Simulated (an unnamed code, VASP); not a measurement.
## One calculation of LiTaO3, two programs

```
Li Ta O
1.0
     2.57700    1.48783    4.59433
    -2.57700    1.48783    4.59433
     0.00000   -2.97566    4.59433
Li Ta O
2 2 6
Cartesian
  0.0000 0.0000 3.8703
  0.0000 0.0000 10.7618
  0.0000 0.0000 0.0124
  0.0000 0.0000 6.9039
  -0.6299 -1.4430 5.5564
  1.5647 0.1760 5.5564
  -0.9348 1.2670 5.5564
  -1.6422 -0.2208 7.8536
  0.6299 1.5326 7.8536
  1.0123 -1.3118 7.8536
```

Alike in both runs: task relaxation of cell and atoms; functional PBEsol; k mesh 6 × 6 × 6; occupations gaussian, width 0.02 eV; no spin polarisation.

|  | VASP | unnamed code |
| --- | --- | --- |
| version | VASP 6.6.1 | unnamed code |
| potentials or method | VASP PAW PBE potentials, release 64 (Li_sv, Ta_pv, O) | scalar-relativistic, plane waves, PAW |
| plane-wave cutoff (eV) | 750 | 420 |
| valence electrons in the cell | 64 | 68 |

|  | VASP | unnamed code | unnamed code less VASP |
| --- | --- | --- | --- |
| gap on the k mesh at the Fermi level, each at its own relaxed structure (eV) | 3.71 | 3.80 | +0.089 |
| relaxed volume (Å³/atom) | 10.51 | 10.50 | -0.013 |
| relaxed length of the cell vector where the two differ most in proportion (Å) | 5.468 | 5.466 | -0.0021 |

VASP's potentials were made for PBE, not for PBEsol. VASP's potentials hold 64 valence electrons a cell and the unnamed code's 68, so a difference there can come from the potentials and not from the codes.

Spin-orbit coupling is off throughout.

Run times:

- unnamed code: 82 s of wall time on 1 thread of an Intel Xeon 6975P-C (Granite Rapids), started by `dft run input.yaml --threads 1 --pin off --max-ram 3072MiB --backend cpu --events-out ev --progress --plain --runs-dir out`.

Each run was timed once on a shared host, so it is rough. The unnamed code's time covers its whole relaxation, of 9 steps. The unnamed code was a development build.
